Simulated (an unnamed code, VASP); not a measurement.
# PtS2: VASP beside the unnamed code

File INCAR:

```
PREC     = Accurate       # precision mode
ENCUT    = 520            # plane-wave cutoff, eV
EDIFF    = 1E-6           # SCF threshold, eV
ISMEAR   = 0              # smearing method
SIGMA    = 0.1            # smearing width, eV
LREAL    = False          # projectors in reciprocal space
LASPH    = True           # aspherical terms in the spheres
NELM     = 100            # most SCF steps
ALGO     = Normal         # electronic algorithm
ISIF     = 2              # what is computed and relaxed
LWAVE    = False          # write WAVECAR
LCHARG   = True           # write CHGCAR
GGA      = PE             # functional
LELF     = True           # ELF
LVHAR    = True         
NBANDS   = 31             # bands
```

Contents of KPOINTS:

```
regular mesh
0
Gamma
  4 4 4
```

File POSCAR:

```
PtS2
1.0
    4.6396737300      0.0000000000      0.0000000000
    0.0000000000      4.6396737300      0.0000000000
    0.0000000000      0.0000000000      6.9431105900
Pt S
2 4
Direct
    0.0000000000      0.0000000000      0.0000000000
    0.5000000000      0.5000000000      0.5000000000
    0.7500000000      0.7500000000      0.7500000000
    0.2500000000      0.2500000000      0.7500000000
    0.7500000000      0.2500000000      0.2500000000
    0.2500000000      0.7500000000      0.2500000000
```

Input for the unnamed code:

```yaml
crystal:
  lattice:
    - [4.63967373, 0.0, 0.0]
    - [0.0, 4.63967373, 0.0]
    - [0.0, 0.0, 6.94311059]
  atoms:
    - { symbol: Pt, position: [0.0, 0.0, 0.0] }
    - { symbol: Pt, position: [0.5, 0.5, 0.5] }
    - { symbol: S, position: [0.75, 0.75, 0.75] }
    - { symbol: S, position: [0.25, 0.25, 0.75] }
    - { symbol: S, position: [0.75, 0.25, 0.25] }
    - { symbol: S, position: [0.25, 0.75, 0.25] }
basis:
  ecutwfc: 420
kpoints:
  mp_grid: { grid: [4, 4, 4] }
hamiltonian:
  xc: pbe
scf:
  occupations: { method: gaussian, width: 0.1 }
  lower_state_search: "off"
output:
  forces: true
  stress: true
  eigenvalues: true
```

Alike in both runs: task single point; functional PBE; k mesh 4 × 4 × 4; occupations gaussian, width 0.1 eV; no spin polarisation.

```csv
,VASP,unnamed code
version,VASP 6.6.1,unnamed code
potentials or method,"VASP PAW PBE potentials, release 64 (Pt, S)","scalar-relativistic, plane waves, PAW"
plane-wave cutoff (eV),520,420
valence electrons in the cell,44,60
```

```csv
,VASP,unnamed code,unnamed code less VASP
gap on the k mesh at the Fermi level (eV),none,none,-
pressure (GPa),-7.8,-7.7,+0.10
"traceless stress, the component that is largest in VASP (GPa)",-4.66,-4.67,-0.009
```

A gap of «none» marks a metal or a gap that the smearing closes. The functional is the same, so the differences come from potentials, cutoffs and numerics. VASP's potentials hold 44 valence electrons a cell and the unnamed code's 60, so a difference there can come from the potentials and not from the codes.

Spin-orbit coupling is off throughout.

Run times:

- unnamed code: 4.9 s of wall time on 1 thread of an Arm Neoverse V2, started by `dft run input.yaml --threads 1 --pin off --max-ram 2560MiB --backend cpu --events-out ev --progress --plain --runs-dir out`.

Each run was timed once on a host shared with other jobs, which can slow it. A time includes anything else that the run computed. The unnamed code was a development build.
